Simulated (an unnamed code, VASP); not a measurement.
# Mo in VASP and in the unnamed code

```
Mo
1.0
    -1.57342    1.57342    1.57342
     1.57342   -1.57342    1.57342
     1.57342    1.57342   -1.57342
Mo
1
Direct
  0.00000 0.00000 0.00000
```

Alike in both runs: task relaxation of cell and atoms; functional PBE; k mesh 15 × 15 × 15; no spin polarisation.

|  | VASP | unnamed code |
| --- | --- | --- |
| version | VASP 6.6.1 | unnamed code |
| potentials or method | VASP PAW PBE potentials, release 64 (Mo_sv), cutoff 500 eV | plane waves, PAW |
| occupations | methfessel-paxton of order 1, width 0.1 eV | methfessel-paxton of order 1 |
| valence electrons in the cell | 14 | 14 |

The unnamed code gave:

```
relaxed volume (Å³/atom)                                                      : 15.80
relaxed length of the cell vector where the two differ most in proportion (Å) : 2.738
```

Estimate VASP's values.

relaxed volume (Å³/atom): 15.84; relaxed length of the cell vector where the two differ most in proportion (Å): 2.740.
